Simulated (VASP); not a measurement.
# NaI (Fm-3m) in VASP: further runs

NaI is run at these levels: PBE, r2SCAN; tasks: single point.

All numbers are computed with VASP 6.6.1; they aren't measurements. Logs are shortened: lines on timing, memory, paths and dates and some standing lists are left out, and cuts for length are marked.

**1. The cell of the first run**

Symmetry: Fm-3m, No. 225, cubic system. Conventional cell: a = 6.459 Å, b = 6.459 Å, c = 6.459 Å, α = 90.00°, β = 90.00°, γ = 90.00°. Na (site symmetry m-3m) has 6 I at 3.23 Å within 4.2 Å. I (site symmetry m-3m) has 6 Na at 3.23 Å within 4.2 Å.

**2. Single point, PBE**

File INCAR:

```
SYSTEM = NaI
  PREC = Accurate
  ENCUT = 520
  EDIFF = 1E-6
  ISMEAR = 0
  SIGMA = 0.01
  LREAL = .FALSE.
  LASPH = .TRUE.
  NELM = 80
  ALGO = Normal
  ISIF = 2
  LWAVE = .FALSE.
  LCHARG = .FALSE.
  GGA = PE
  NBANDS = 14
```

File KPOINTS:

```
Automatic mesh
0
G
  4 4 4
  0 0 0
```

File POSCAR:

```
NaI
1.0
    0.0000000000      3.2297205588      3.2297205588
    3.2297205588      0.0000000000      3.2297205588
    3.2297205588      3.2297205588      0.0000000000
Na I
1 1
Direct
    0.0000000000      0.0000000000      0.0000000000
    0.5000000000      0.5000000000      0.5000000000
```

Potentials or basis: VASP PAW PBE potentials, release 64 (Na_pv, I).

On the command line:

```
> cat potpaw_PBE.64/Na_pv/POTCAR potpaw_PBE.64/I/POTCAR > POTCAR
> mpirun -np 1 vasp_std > vasp.out
```

OUTCAR:

```text
SYSTEM = NaI
   PREC = Accurate
   ENCUT = 520
   EDIFF = 1E-6
   ISMEAR = 0
   LREAL = .FALSE.
   LASPH = .TRUE.
   NELM = 80
   ISIF = 2
   GGA = PE

 ion  position               nearest neighbor table
   1  0.000  0.000  0.000-
   2  0.500  0.500  0.500-

  LATTYP: Found a face centered cubic cell.
 ALAT       =     6.4594411176

  Lattice vectors:

 A1 = (   0.0000000000,   3.2297205588,   3.2297205588)
 A2 = (   3.2297205588,   0.0000000000,   3.2297205588)
 A3 = (   3.2297205588,   3.2297205588,   0.0000000000)

Analysis of symmetry for initial positions (statically):
=====================================================================
 Subroutine PRICEL returns:
 Original cell was already a primitive cell.

 Routine SETGRP: Setting up the symmetry group for a
 face centered cubic supercell.

 Subroutine GETGRP returns: Found 48 space group operations
 (whereof 48 operations were pure point group operations)
 out of a pool of 48 trial point group operations.

The static configuration has the point symmetry O_h .

Analysis of symmetry for dynamics (positions and initial velocities):
=====================================================================
 Subroutine PRICEL returns:
 Original cell was already a primitive cell.

 Routine SETGRP: Setting up the symmetry group for a
 face centered cubic supercell.

 Subroutine GETGRP returns: Found 48 space group operations
 (whereof 48 operations were pure point group operations)
 out of a pool of 48 trial point group operations.

The dynamic configuration has the point symmetry O_h .

 Subroutine INISYM returns: Found 48 space group operations
 (whereof 48 operations are pure point group operations),
 and found     1 'primitive' translations

----------------------------------------------------------------------------------------

                                     Primitive cell

  volume of cell :      67.3790

  direct lattice vectors                    reciprocal lattice vectors
     0.000000000  3.229720559  3.229720559    -0.154812155  0.154812155  0.154812155
     3.229720559  0.000000000  3.229720559     0.154812155 -0.154812155  0.154812155
     3.229720559  3.229720559  0.000000000     0.154812155  0.154812155 -0.154812155

  length of vectors
     4.567514617  4.567514617  4.567514617     0.268142518  0.268142518  0.268142518

  position of ions in fractional coordinates (direct lattice)
     0.000000000  0.000000000  0.000000000
     0.500000000  0.500000000  0.500000000

  ion indices of the primitive-cell ions
   primitive index   ion index
                 1           1
                 2           2

----------------------------------------------------------------------------------------

 KPOINTS: Automatic mesh

Automatic generation of k-mesh.
 Grid dimensions read from file:
 generate k-points for:    4    4    4

 Generating k-lattice:

  Cartesian coordinates                     Fractional coordinates (reciprocal lattice)
    -0.038703039  0.038703039  0.038703039     0.250000000  0.000000000  0.000000000
     0.038703039 -0.038703039  0.038703039     0.000000000  0.250000000  0.000000000
     0.038703039  0.038703039 -0.038703039     0.000000000  0.000000000  0.250000000

  Length of vectors
     0.067035630  0.067035630  0.067035630

  Shift w.r.t. Gamma in fractional coordinates (k-lattice)
     0.000000000  0.000000000  0.000000000

 Subroutine IBZKPT returns following result:
 ===========================================

 Found      8 irreducible k-points:

 Following reciprocal coordinates:
            Coordinates               Weight
  0.000000  0.000000  0.000000      1.000000
  0.250000  0.000000  0.000000      8.000000
  0.500000  0.000000  0.000000      4.000000
  0.250000  0.250000  0.000000      6.000000
  0.500000  0.250000  0.000000     24.000000
 -0.250000  0.250000  0.000000     12.000000
  0.500000  0.500000  0.000000      3.000000
 -0.250000  0.500000  0.250000      6.000000
   k-points           NKPTS =      8   k-points in BZ     NKDIM =      8   number of bands    NBANDS=     14
   number of dos      NEDOS =    301   number of ions     NIONS =      2
   total plane-waves  NPLWV =  46656
   dimension x,y,z NGX =    36 NGY =   36 NGZ =   36
   dimension x,y,z NGXF=    72 NGYF=   72 NGZF=   72
   ions per type =               1   1
   NGX,Y,Z   is equivalent  to a cutoff of  13.10, 13.10, 13.10 a.u.
   NGXF,Y,Z  is equivalent  to a cutoff of  26.21, 26.21, 26.21 a.u.
 SYSTEM =  NaI
   PREC   = accura    normal or accurate (medium, high low for compatibility)
   ISTART =      0    job   : 0-new  1-cont  2-samecut
   ICHARG =      2    charge: 1-file 2-atom 10-const
   ISPIN  =      1    spin polarized calculation?
   LNONCOLLINEAR =      F non collinear calculations
   LSORBIT =      F    spin-orbit coupling
   LASPH  =      T    aspherical Exc in radial PAW
   ENCUT  =  520.0 eV  38.22 Ry    6.18 a.u.   8.49  8.49  8.49*2*pi/ulx,y,z
   NELM   =     80;   NELMIN=  2; NELMDL= -5     # of ELM steps
   EDIFF  = 0.1E-05   stopping-criterion for ELM
   LREAL  =      F    real-space projection
   EDIFFG = 0.1E-04   stopping-criterion for IOM
   NSW    =      0    number of steps for IOM
   IBRION =     -1    ionic relax: 0-MD 1-quasi-New 2-CG
   NFREE  =      0    steps in history (QN), initial steepest desc. (CG)
   ISIF   =      2    stress and relaxation
   ISYM   =      2    0-nonsym 1-usesym 2-fastsym
   POTIM  = 0.5000    time-step for ionic-motion
   TEBEG  =    0.0;   TEEND  =   0.0 temperature during run
   PSTRESS=    0.0 pullay stress
   NELECT =      14.0000    total number of electrons
   NUPDOWN=      -1.0000    fix difference up-down
   EMIN   =  10.00;   EMAX   =-10.00  energy-range for DOS
   EFERMI =   0.00;   METHOD = LEGACY
   ISMEAR =     0;   SIGMA  =   0.01  broadening in eV -4-tet -1-fermi 0-gaus
   EFERMI_NEDOS =   21; number of points for ismear=-14 and -15
   IALGO  =     38    algorithm
   IMIX   =      4    mixing-type and parameters
     AMIX     =   0.40;   BMIX     =  1.00
     AMIX_MAG =   1.60;   BMIX_MAG =  1.00
  volume/ion in A,a.u.               =      33.69       227.35
  Fermi-wavevector in a.u.,A,eV,Ry     =   0.969637  1.832348 12.792145  0.940196
  Thomas-Fermi vector in A             =   2.099706
   LORBIT       =      0    0 simple, 1 ext, 2 COOP (PROOUT), +10 PAW based schemes
   GGA     = PE    functional components
   LHFCALC =     F    Hartree Fock is set to
   AEXX    =    0.0000 exact exchange contribution
   IVDW    =     0    specifies the selected vdW correction
   LEPSILON=     F    determine dielectric tensor
   LRPA    =     F    only Hartree local field effects (RPA)
 non-spin polarized calculation
 Gauss-broadening in eV      SIGMA  =   0.01
  energy-cutoff  :      520.00
  volume of cell :       67.38
 maximum number of plane-waves:      1837
 NGX is ok and might be reduce to    36

 number of electron      13.9999994 magnetization

 Free energy of the ion-electron system (eV)
  ---------------------------------------------------
  ext. energy  EPLUGINS =         0.00000000
  ---------------------------------------------------
  free energy    TOTEN  =        -5.37795725 eV

  energy without entropy =       -5.37795725  energy(sigma->0) =       -5.37795725

 E-fermi :   0.8990     XC(G=0):  -7.7275

 val. band max:        0.8547228462   @ k =   0.0000   0.0000   0.0000
 cond. band min:       4.5098312540   @ k =   0.0000   0.0000   0.0000
 fundamental gap:      3.6551084078
 Fermi energy:         0.8989933199

 k-point     1 :       0.0000    0.0000    0.0000
  band No.  band energies     occupation
      1     -21.5861      2.00000
      2     -21.5861      2.00000
      3     -21.5861      2.00000
      4     -10.1776      2.00000
      5       0.8547      2.00000
      6       0.8547      2.00000
      7       0.8547      2.00000
      8       4.5098      0.00000
      9       8.7820      0.00000
     10       8.7820      0.00000
     11       8.7820      0.00000
     12      10.6101      0.00000
     13      10.6101      0.00000
     14      11.2927      0.00000

 k-point     2 :       0.2500    0.0000    0.0000
  band No.  band energies     occupation
      1     -21.5888      2.00000
      2     -21.5863      2.00000
      3     -21.5863      2.00000
      4     -10.0240      2.00000
      5      -0.4496      2.00000
      6       0.7058      2.00000
      7       0.7058      2.00000
      8       5.7952      0.00000
      9       8.3681      0.00000
     10       8.8224      0.00000
     11       8.8224      0.00000
     12      10.4005      0.00000
     13      10.4005      0.00000
     14      11.2902      0.00000

 k-point     3 :       0.5000    0.0000    0.0000
  band No.  band energies     occupation
      1     -21.5915      2.00000
      2     -21.5864      2.00000
      3     -21.5864      2.00000
      4      -9.8575      2.00000
      5      -1.3487      2.00000
      6       0.5695      2.00000
      7       0.5695      2.00000
      8       5.9476      0.00000
      9       8.3013      0.00000
     10       8.3013      0.00000
     11       9.6281      0.00000
     12      11.1744      0.00000
     13      13.1356      0.00000
     14      13.1356      0.00000

 k-point     4 :       0.2500    0.2500    0.0000
  band No.  band energies     occupation
      1     -21.5883      2.00000
      2     -21.5869      2.00000
      3     -21.5869      2.00000
      4      -9.9792      2.00000
      5      -0.3788      2.00000
      6       0.4457      2.00000
      7       0.4457      2.00000
      8       6.1517      0.00000
      9       7.1960      0.00000
     10       8.4498      0.00000
     11      10.0725      0.00000
     12      10.0725      0.00000
     13      11.2929      0.00000
     14      13.8495      0.00000

 k-point     5 :       0.5000    0.2500    0.0000
  band No.  band energies     occupation
      1     -21.5902      2.00000
      2     -21.5878      2.00000
      3     -21.5871      2.00000
      4      -9.8194      2.00000
      5      -0.9771      2.00000
      6      -0.0798      2.00000
      7       0.3208      2.00000
      8       6.3352      0.00000
      9       7.5644      0.00000
     10       8.7196      0.00000
     11       9.5616      0.00000
     12      11.6027      0.00000
     13      13.2225      0.00000
     14      13.7131      0.00000

 k-point     6 :      -0.2500    0.2500    0.0000
  band No.  band energies     occupation
      1     -21.5898      2.00000
      2     -21.5880      2.00000
      3     -21.5864      2.00000
      4      -9.8679      2.00000
      5      -0.8418      2.00000
      6      -0.1224      2.00000
      7       0.5625      2.00000
      8       7.0736      0.00000
      9       7.7217      0.00000
     10       8.2422      0.00000
     11       9.0147      0.00000
     12      10.4158      0.00000
     13      12.6791      0.00000
     14      13.7101      0.00000

 k-point     7 :       0.5000    0.5000    0.0000
  band No.  band energies     occupation
      1     -21.5902      2.00000
      2     -21.5878      2.00000
      3     -21.5878      2.00000
      4      -9.7792      2.00000
      5      -1.0676      2.00000
      6       0.1024      2.00000
      7       0.1024      2.00000
      8       5.3497      0.00000
      9       6.3963      0.00000
     10      10.7656      0.00000
     11      12.1929      0.00000
     12      12.1929      0.00000
     13      12.4399      0.00000
     14      14.0983      0.00000

 k-point     8 :      -0.2500    0.5000    0.2500
  band No.  band energies     occupation
      1     -21.5890      2.00000
      2     -21.5890      2.00000
      3     -21.5880      2.00000
      4      -9.7705      2.00000
      5      -0.5670      2.00000
      6      -0.5670      2.00000
      7      -0.0883      2.00000
      8       6.6880      0.00000
      9       8.3409      0.00000
     10       8.3409      0.00000
     11       8.7769      0.00000
     12      12.8663      0.00000
     13      12.8663      0.00000
     14      13.5867      0.00000

------------------------ aborting loop because EDIFF is reached ----------------------------------------

  FORCE on cell =-STRESS in cart. coord.  units (eV):
  Direction    XX          YY          ZZ          XY          YZ          ZX
  --------------------------------------------------------------------------------------
  -------------------------------------------------------------------------------------
  Total        0.2542668      0.2542668      0.2542668      0.0000000      0.0000000     -0.0000000
  in kB        6.0461002      6.0461002      6.0461002      0.0000000      0.0000000     -0.0000000
  external PRESSURE =       6.0461002 kB  Pullay stress =       0.0000000 kB

 VOLUME and BASIS-vectors are now :
 -----------------------------------------------------------------------------
  energy-cutoff  :      520.00
  volume of cell :       67.38
      direct lattice vectors                 reciprocal lattice vectors
     0.000000000  3.229720559  3.229720559    -0.154812155  0.154812155  0.154812155
     3.229720559  0.000000000  3.229720559     0.154812155 -0.154812155  0.154812155
     3.229720559  3.229720559  0.000000000     0.154812155  0.154812155 -0.154812155

 POSITION                                       TOTAL-FORCE (eV/Angst)
 -----------------------------------------------------------------------------------
      0.00000      0.00000      0.00000        -0.000000      0.000000      0.000000
      3.22972      3.22972      3.22972         0.000000     -0.000000     -0.000000
 -----------------------------------------------------------------------------------
    total drift:                                0.000000      0.000000      0.000000

  FREE ENERGIE OF THE ION-ELECTRON SYSTEM (eV)
  ---------------------------------------------------
  free  energy   TOTEN  =        -5.3779572516 eV

  energy  without entropy=       -5.3779572516  energy(sigma->0) =       -5.37795725
```

It took 23 s on 1 thread of Intel Xeon 8259CL, shared host; peak memory 0.2 GiB.

What came out:

```yaml
Free_energy: -5.3780 eV
Pressure: 0.6 GPa
Band_gap_on_the_k_mesh: 3.66 eV
```

Levels at points of the mesh, in eV from the valence-band top:
```
           k point  band 4  band 5  band 6  band 7  band 8  band 9  band 10  band 11
(0.00, 0.00, 0.00)  -11.03    0.00    0.00    0.00    3.66    7.93     7.93     7.93
(0.50, 0.00, 0.00)  -10.71   -2.20   -0.29   -0.29    5.09    7.45     7.45     8.77
(0.50, 0.50, 0.00)  -10.63   -1.92   -0.75   -0.75    4.50    5.54     9.91    11.34
```

Caveat: the k points lie up to 0.42 Å⁻¹ apart; spin-orbit coupling is left out, which moves the levels of the heavy elements.

[end of part 1 of 2]
